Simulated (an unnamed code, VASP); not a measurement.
# Au: VASP beside the unnamed code

```
CELL_PARAMETERS angstrom
0.00000 2.11988 2.11988
2.11988 0.00000 2.11988
2.11988 2.11988 0.00000
ATOMIC_POSITIONS crystal
Au 0.00000 0.00000 0.00000
```

Alike in both runs: task single point; functional PBE; k mesh 24 × 24 × 24; occupations gaussian, width 0.1 eV; no spin polarisation.

|  | VASP | unnamed code |
| --- | --- | --- |
| version | VASP 6.6.1 | unnamed code |
| potentials or method | VASP PAW PBE potentials, release 64 (Au) | scalar-relativistic, plane waves, PAW |
| plane-wave cutoff (eV) | 520 | 420 |
| valence electrons in the cell | 11 | 19 |

```tsv
	VASP	unnamed code	unnamed code less VASP
gap on the k mesh at the Fermi level (eV)	none	none	-
pressure (GPa)	-7.0	-6.9	+0.17
```

A gap of «none» marks a metal or a gap that the smearing closes. VASP's potentials hold 11 valence electrons a cell and the unnamed code's 19, so a difference there can come from the potentials and not from the codes.

Spin-orbit coupling is off throughout.

How long it took:

- unnamed code: 6 s of wall time on 1 thread of an Arm Neoverse V1, started by `dft run input.yaml --threads 1 --pin off --max-ram 3072MiB --backend cpu --events-out ev --progress --plain --runs-dir out`.

Each time is that of a single run on a shared host, so it is rough. A run may also have computed things that aren't shown. The unnamed code was a development build.
